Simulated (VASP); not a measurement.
Crystal: Rh.

```
Rh
1.0
    -1.55543    1.55543    1.55543
     1.55543   -1.55543    1.55543
     1.55543    1.55543   -1.55543
Rh
1
Direct
  0.00000 0.00000 0.00000
```

This isn't the form of Rh at room conditions, which is fcc.

Base run:

- Program: VASP 6.6.1
- Functional: PBEsol
- Potentials or basis: VASP PAW PBE potentials, release 64 (Rh_pv)
- Cutoff: 400 eV
- k mesh: 16 × 16 × 16
- Occupations: fermi-dirac, width 0.05 eV
- Spin: no spin polarisation

Its results: band gap on the k mesh zero (an odd number of electrons rules out a gap without spin polarisation); pressure -18.7 GPa.

**Question.** The run is repeated on the same cell with these changes: cutoff from 400 eV to 500 eV; further incar settings from ALGO = Normal; EDIFF = 1e-08; NBANDS = 14 to ALGO = Normal; EDIFF = 1e-06; NBANDS = 14. What comes out?

**Answer.** Band gap on the k mesh zero (an odd number of electrons rules out a gap without spin polarisation); pressure -17.5 GPa.

Caveats: the cell stands under tension; the PAW data sets were made with another functional, which shifts forces and pressure a little.

Time and hardware: of two timed runs behind this, the shorter needed 15 s of wall time and the longer 28 s, on one MPI rank of Intel Xeon (Emerald Rapids) or Intel Xeon 8481C. Among them: PBEsol single point, 28 s. Launch command: `mpirun -np 1 vasp_std > vasp.out`. The hosts were shared with other jobs.
